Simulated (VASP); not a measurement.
# SiNi3 (Fm-3m) in VASP: relaxation of cell and atoms with r2SCAN

Aim: the relaxation of cell and atoms of SiNi3 with r2SCAN.

Program: VASP 6.6.1. These are calculated values, not measurements. Logs are shortened: lines on timing, memory, paths and dates and some standing lists are left out, and cuts for length are marked.

## (1) The cell of the first run

The structure is cubic, space group Fm-3m (No. 225). The conventional cell has a = 5.518 Å, b = 5.518 Å, c = 5.518 Å, α = 90.00°, β = 90.00°, γ = 90.00°. Si (site symmetry m-3m) has 14 Ni at 2.39 to 2.76 Å within 3.2 Å. Within 3.2 Å of Ni (site symmetry m-3m) lie 8 Ni at 2.39 Å and 6 Si at 2.76 Å. Within 3.2 Å of Ni (site symmetry -43m) lie 4 Si at 2.39 Å and 10 Ni at 2.39 to 2.76 Å.

## (2) Relaxation of cell and atoms, r2SCAN

The input, POSCAR:

```
SiNi3
1.0
    0.0000000000      2.7587751402      2.7587751402
    2.7587751402      0.0000000000      2.7587751402
    2.7587751402      2.7587751402      0.0000000000
Si Ni
1 3
Direct
    0.0000000000      0.0000000000      0.0000000000
    0.5000000000      0.5000000000      0.5000000000
    0.2500000000      0.2500000000      0.2500000000
    0.7500000000      0.7500000000      0.7500000000
```

The input, INCAR.step1:

```
PREC     = Accurate       # precision mode
ENCUT    = 600            # plane-wave cutoff, eV
ISMEAR   = 0              # smearing method
SIGMA    = 0.1            # smearing width, eV
LREAL    = F              # projectors in reciprocal space
LASPH    = T              # aspherical terms in the spheres
NELM     = 100            # most SCF steps
GGA      = PE             # functional
ALGO     = Normal         # electronic algorithm
EDIFF    = 1E-4           # SCF threshold, eV
LWAVE    = T              # write WAVECAR
LCHARG   = F              # write CHGCAR
```

The input, INCAR.step2:

```
PREC     = Accurate       # precision mode
ENCUT    = 600            # plane-wave cutoff, eV
EDIFF    = 1E-7           # SCF threshold, eV
ISMEAR   = 0              # smearing method
SIGMA    = 0.1            # smearing width, eV
LREAL    = F              # projectors in reciprocal space
LASPH    = T              # aspherical terms in the spheres
NELM     = 100            # most SCF steps
ALGO     = Normal         # electronic algorithm
ISIF     = 3              # what is computed and relaxed
LWAVE    = F              # write WAVECAR
LCHARG   = F              # write CHGCAR
METAGGA  = R2SCAN         # meta-GGA
LMIXTAU  = T            
IBRION   = 2              # ionic algorithm
NSW      = 100            # ionic steps
EDIFFG   = -0.01          # ionic threshold
ISTART   = 1
```

The input, KPOINTS:

```
Automatic mesh
0
Gamma
  14 14 14
```

Potentials or basis: VASP PAW PBE potentials, release 64 (Si, Ni).

Launch:

```console
cat potpaw_PBE.64/Si/POTCAR potpaw_PBE.64/Ni/POTCAR > POTCAR
cp INCAR.step1 INCAR
mpirun -np 1 vasp_std > vasp.out
cp INCAR.step2 INCAR
mpirun -np 1 vasp_std > vasp.out
```

OUTCAR:

```text
PREC = Accurate
   ENCUT = 600
   EDIFF = 1E-7
   ISMEAR = 0
   LREAL = F
   LASPH = T
   NELM = 100
   ISIF = 3
   METAGGA = R2SCAN
   IBRION = 2
   NSW = 100
   EDIFFG = -0.01
   ISTART = 1

 ion  position               nearest neighbor table
   1  0.000  0.000  0.000-   4 2.39   4 2.39   4 2.39   3 2.39   3 2.39   3 2.39   4 2.39   3 2.39
                             2 2.76   2 2.76   2 2.76   2 2.76   2 2.76   2 2.76
   2  0.500  0.500  0.500-   3 2.39   3 2.39   3 2.39   4 2.39   4 2.39   4 2.39   4 2.39   3 2.39
                             1 2.76   1 2.76   1 2.76   1 2.76   1 2.76   1 2.76
   3  0.250  0.250  0.250-   1 2.39   1 2.39   1 2.39   2 2.39   2 2.39   2 2.39   2 2.39   1 2.39
                             4 2.76   4 2.76   4 2.76   4 2.76   4 2.76   4 2.76
   4  0.750  0.750  0.750-   2 2.39   2 2.39   2 2.39   1 2.39   1 2.39   1 2.39   2 2.39   1 2.39
                             3 2.76   3 2.76   3 2.76   3 2.76   3 2.76   3 2.76

  LATTYP: Found a face centered cubic cell.
 ALAT       =     5.5175502804

  Lattice vectors:

 A1 = (   0.0000000000,   2.7587751402,   2.7587751402)
 A2 = (   2.7587751402,   0.0000000000,   2.7587751402)
 A3 = (   2.7587751402,   2.7587751402,   0.0000000000)

Analysis of symmetry for initial positions (statically):
=====================================================================
 Subroutine PRICEL returns:
 Original cell was already a primitive cell.

 Routine SETGRP: Setting up the symmetry group for a
 face centered cubic supercell.

 Subroutine GETGRP returns: Found 48 space group operations
 (whereof 48 operations were pure point group operations)
 out of a pool of 48 trial point group operations.

The static configuration has the point symmetry O_h .

Analysis of symmetry for dynamics (positions and initial velocities):
=====================================================================
 Subroutine PRICEL returns:
 Original cell was already a primitive cell.

 Routine SETGRP: Setting up the symmetry group for a
 face centered cubic supercell.

 Subroutine GETGRP returns: Found 48 space group operations
 (whereof 48 operations were pure point group operations)
 out of a pool of 48 trial point group operations.

The dynamic configuration has the point symmetry O_h .

 Subroutine INISYM returns: Found 48 space group operations
 (whereof 48 operations are pure point group operations),
 and found     1 'primitive' translations

----------------------------------------------------------------------------------------

                                     Primitive cell

  volume of cell :      41.9932

  direct lattice vectors                    reciprocal lattice vectors
     0.000000000  2.758775140  2.758775140    -0.181239853  0.181239853  0.181239853
     2.758775140  0.000000000  2.758775140     0.181239853 -0.181239853  0.181239853
     2.758775140  2.758775140  0.000000000     0.181239853  0.181239853 -0.181239853

  length of vectors
     3.901497219  3.901497219  3.901497219     0.313916633  0.313916633  0.313916633

  position of ions in fractional coordinates (direct lattice)
     0.000000000  0.000000000  0.000000000
     0.500000000  0.500000000  0.500000000
     0.250000000  0.250000000  0.250000000
     0.750000000  0.750000000  0.750000000

  ion indices of the primitive-cell ions
   primitive index   ion index
                 1           1
                 2           2
                 3           3
                 4           4

----------------------------------------------------------------------------------------

 KPOINTS: Automatic mesh

Automatic generation of k-mesh.
 Grid dimensions read from file:
 generate k-points for:   14   14   14

 Generating k-lattice:

  Cartesian coordinates                     Fractional coordinates (reciprocal lattice)
    -0.012945704  0.012945704  0.012945704     0.071428571  0.000000000  0.000000000
     0.012945704 -0.012945704  0.012945704     0.000000000  0.071428571  0.000000000
     0.012945704  0.012945704 -0.012945704     0.000000000  0.000000000  0.071428571

  Length of vectors
     0.022422617  0.022422617  0.022422617

  Shift w.r.t. Gamma in fractional coordinates (k-lattice)
     0.000000000  0.000000000  0.000000000

 Subroutine IBZKPT returns following result:
 ===========================================

 Found    104 irreducible k-points:

 Following reciprocal coordinates:
            Coordinates               Weight
  0.000000  0.000000  0.000000      1.000000
  0.071429  0.000000  0.000000      8.000000
  0.142857  0.000000  0.000000      8.000000
  0.214286  0.000000  0.000000      8.000000
  0.285714  0.000000  0.000000      8.000000
  0.357143  0.000000  0.000000      8.000000
[... 16 lines left out ...]
  0.214286  0.142857  0.000000     24.000000
  0.285714  0.142857  0.000000     24.000000
 [... further k-points ...]
   k-points           NKPTS =    104   k-points in BZ     NKDIM =    104   number of bands    NBANDS=     21
   number of dos      NEDOS =    301   number of ions     NIONS =      4
   total plane-waves  NPLWV =  32768
   dimension x,y,z NGX =    32 NGY =   32 NGZ =   32
   dimension x,y,z NGXF=    64 NGYF=   64 NGZF=   64
   ions per type =               1   3
   NGX,Y,Z   is equivalent  to a cutoff of  13.64, 13.64, 13.64 a.u.
   NGXF,Y,Z  is equivalent  to a cutoff of  27.27, 27.27, 27.27 a.u.
 SYSTEM =  unknown system
   PREC   = accura    normal or accurate (medium, high low for compatibility)
   ISTART =      1    job   : 0-new  1-cont  2-samecut
   ICHARG =      0    charge: 1-file 2-atom 10-const
   ISPIN  =      1    spin polarized calculation?
   LNONCOLLINEAR =      F non collinear calculations
   LSORBIT =      F    spin-orbit coupling
   LASPH  =      T    aspherical Exc in radial PAW
   ENCUT  =  600.0 eV  44.10 Ry    6.64 a.u.   7.79  7.79  7.79*2*pi/ulx,y,z
   NELM   =    100;   NELMIN=  2; NELMDL=  0     # of ELM steps
   EDIFF  = 0.1E-06   stopping-criterion for ELM
   LREAL  =      F    real-space projection
   EDIFFG = -.1E-01   stopping-criterion for IOM
   NSW    =    100    number of steps for IOM
   IBRION =      2    ionic relax: 0-MD 1-quasi-New 2-CG
   NFREE  =      1    steps in history (QN), initial steepest desc. (CG)
   ISIF   =      3    stress and relaxation
   ISYM   =      2    0-nonsym 1-usesym 2-fastsym
   POTIM  = 0.5000    time-step for ionic-motion
   TEBEG  =    0.0;   TEEND  =   0.0 temperature during run
   PSTRESS=    0.0 pullay stress
   NELECT =      34.0000    total number of electrons
   NUPDOWN=      -1.0000    fix difference up-down
   EMIN   =  10.00;   EMAX   =-10.00  energy-range for DOS
   EFERMI =   0.00;   METHOD = LEGACY
   ISMEAR =     0;   SIGMA  =   0.10  broadening in eV -4-tet -1-fermi 0-gaus
   EFERMI_NEDOS =   21; number of points for ismear=-14 and -15
   IALGO  =     38    algorithm
   IMIX   =      4    mixing-type and parameters
     AMIX     =   0.40;   BMIX     =  1.00
     AMIX_MAG =   1.60;   BMIX_MAG =  1.00
  volume/ion in A,a.u.               =      10.50        70.85
  Fermi-wavevector in a.u.,A,eV,Ry     =   1.525837  2.883414 31.676796  2.328179
  Thomas-Fermi vector in A             =   2.633953
   LORBIT       =      0    0 simple, 1 ext, 2 COOP (PROOUT), +10 PAW based schemes
   METAGGA = R2SCAN    functional components
   LHFCALC =     F    Hartree Fock is set to
   AEXX    =    0.0000 exact exchange contribution
   IVDW    =     0    specifies the selected vdW correction
   LEPSILON=     F    determine dielectric tensor
   LRPA    =     F    only Hartree local field effects (RPA)
 conjugate gradient relaxation of ions
 non-spin polarized calculation
 Gauss-broadening in eV      SIGMA  =   0.10
  energy-cutoff  :      600.00
  volume of cell :       41.99
 maximum number of plane-waves:      1416
   NGX = 15   NGY = 15   NGZ = 15

--------------------------------------- Ionic step        1  -------------------------------------------

 number of electron      33.9999977 magnetization

 Free energy of the ion-electron system (eV)
  ---------------------------------------------------
  ext. energy  EPLUGINS =         0.00000000
  ---------------------------------------------------
  free energy    TOTEN  =       -46.08154770 eV

  energy without entropy =      -46.06834253  energy(sigma->0) =      -46.07494511

------------------------ aborting loop because EDIFF is reached ----------------------------------------

  FORCE on cell =-STRESS in cart. coord.  units (eV):
  Direction    XX          YY          ZZ          XY          YZ          ZX
  --------------------------------------------------------------------------------------
  -------------------------------------------------------------------------------------
  Total       -0.0781923     -0.0781923     -0.0781923      0.0000000     -0.0000000      0.0000000
  in kB       -2.9832899     -2.9832899     -2.9832899      0.0000000     -0.0000000      0.0000000
  external PRESSURE =      -2.9832899 kB  Pullay stress =       0.0000000 kB
[... 61 lines left out ...]
  energy  without entropy=      -46.0683670436  energy(sigma->0) =      -46.07495157

--------------------------------------- Ionic step        3  -------------------------------------------

 number of electron      33.9999976 magnetization

 Free energy of the ion-electron system (eV)
  ---------------------------------------------------
  ext. energy  EPLUGINS =         0.00000000
  ---------------------------------------------------
  free energy    TOTEN  =       -46.08160344 eV

  energy without entropy =      -46.06841595  energy(sigma->0) =      -46.07500970

 E-fermi :  11.0529     XC(G=0): -14.3274

 val. band max:       11.0473616699   @ k =   0.5000   0.3571   0.0714
 cond. band min:      11.0604996058   @ k =   0.4286   0.3571   0.0000
 fundamental gap:      0.0131379359
 Fermi energy:        11.0529269948

 k-point     1 :       0.0000    0.0000    0.0000
  band No.  band energies     occupation
      1      -1.6453      2.00000
      2       6.3936      2.00000
      3       6.3936      2.00000
      4       6.3936      2.00000
      5       6.7846      2.00000
      6       6.7846      2.00000
[... 550 lines left out ...]
      5       7.3336      2.00000
      6       7.3646      2.00000
[... 13 lines left out ...]
     20      15.6163      0.00000
     21      16.9398      0.00000

 [... further k-points ...]

------------------------ aborting loop because EDIFF is reached ----------------------------------------

  FORCE on cell =-STRESS in cart. coord.  units (eV):
  Direction    XX          YY          ZZ          XY          YZ          ZX
  --------------------------------------------------------------------------------------
  -------------------------------------------------------------------------------------
  Total        0.0059701      0.0059701      0.0059701      0.0000000      0.0000000      0.0000000
  in kB        0.2280940      0.2280940      0.2280940      0.0000000      0.0000000      0.0000000
  external PRESSURE =       0.2280940 kB  Pullay stress =       0.0000000 kB
[... 19 lines left out ...]
  FREE ENERGIE OF THE ION-ELECTRON SYSTEM (eV)
  ---------------------------------------------------
  free  energy   TOTEN  =       -46.0816034437 eV

  energy  without entropy=      -46.0684159489  energy(sigma->0) =      -46.07500970

 reached required accuracy - stopping structural energy minimisation
```

Run time: 15 min. Hardware: 1 thread of Intel Xeon Platinum 8259CL at 2.50GHz (Skylake/Cascade Lake), shared host; peak memory 0.27 GiB.

What came out:

| Property | Result |
| --- | --- |
| Free energy | -46.0816 eV |
| Relaxed volume | 10.48 Å³/atom |
| Relaxed cell | a = 3.900 Å, b = 3.900 Å, c = 3.900 Å, α = 60.00°, β = 60.00°, γ = 60.00° |
| Space group after relaxing (to 0.1 Å) | Fm-3m (No. 225) |
| Energy gained by relaxing | 0.0 meV/atom |
| Ionic steps | 3 |
| Pressure after relaxing | 0.0 GPa |
| Band gap on the k mesh | zero (bands 17 and 18 overlap by 4.50 eV) |

Final structure:
```
Si Ni
1.0
     0.00000    2.75750    2.75750
     2.75750    0.00000    2.75750
     2.75750    2.75750    0.00000
Si Ni
1 3
Direct
  0.00000 0.00000 0.00000
  0.50000 0.50000 0.50000
  0.25000 0.25000 0.25000
  0.75000 0.75000 0.75000
```

Caveat: the PAW data sets were made with another functional, which shifts forces and pressure a little. Spin polarisation is off, so any magnetic state and its effect on volume and gap are missing.
